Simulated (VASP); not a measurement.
## ZnAu: single point with PBE

ZnAu:

```
Zn Au
1.0
     3.14700    0.00000    0.00000
     0.00000    3.14700    0.00000
     0.00000    0.00000    3.14700
Zn Au
1 1
Direct
  0.50000 0.50000 0.50000
  0.01835 0.01835 0.01835
```

This cell differs from its parent crystal: all Au atoms moved -0.100 Å, as atom 2 towards its neighbour atom 1 (Zn) at 2.725 Å.

- Program: VASP 6.6.1
- Task: single point
- Functional: PBE
- Potentials or basis: VASP PAW PBE potentials, release 64 (Zn, Au)
- Cutoff: 520 eV
- k mesh: 16 × 16 × 16
- Occupations: gaussian, width 0.15 eV
- Spin: no spin polarisation

| Property | Result |
| --- | --- |
| Pressure | 5.5 GPa |
| Largest force | 0.396 eV/Å |
| Band gap on the k mesh | zero (an odd number of electrons rules out a gap without spin polarisation) |

Forces in eV/Å, atoms in the order of the input:
```
Zn   0.229  0.229  0.229
Au  -0.229 -0.229 -0.229
```

Stress tensor (GPa, compression positive):
```
5.52 0.34 0.34
0.34 5.52 0.34
0.34 0.34 5.52
```

Levels at points of the mesh, in eV from the Fermi level:
```
           k point  band 7  band 8  band 9  band 10  band 11  band 12  band 13  band 14  band 15  band 16
(0.00, 0.00, 0.00)   -5.44   -5.44   -3.76    -3.76    -3.75     5.01     5.02     5.02     8.84    12.11
(0.50, 0.00, 0.00)   -5.79   -5.46   -4.92    -4.91    -3.90    -2.39    10.27    10.81    11.03    11.19
(0.50, 0.50, 0.00)   -5.08   -4.10   -4.10    -3.18    -1.97    -1.97     0.84     2.50    10.44    12.70
(0.50, 0.50, 0.50)   -6.44   -6.44   -3.12    -3.12     1.42     3.59     3.68     3.74     3.74     5.92
```

It took 67 s on 1 thread of Intel(R) Xeon(R) Platinum 8559C (Emerald Rapids) (shared host), peak memory 0.34 GiB.

Caveat: the cell differs from its parent crystal (all Au atoms moved -0.100 Å, as atom 2 towards its neighbour atom 1 (Zn) at 2.725 Å); the cell stands under pressure; spin-orbit coupling is left out, which moves the levels of the heavy elements.
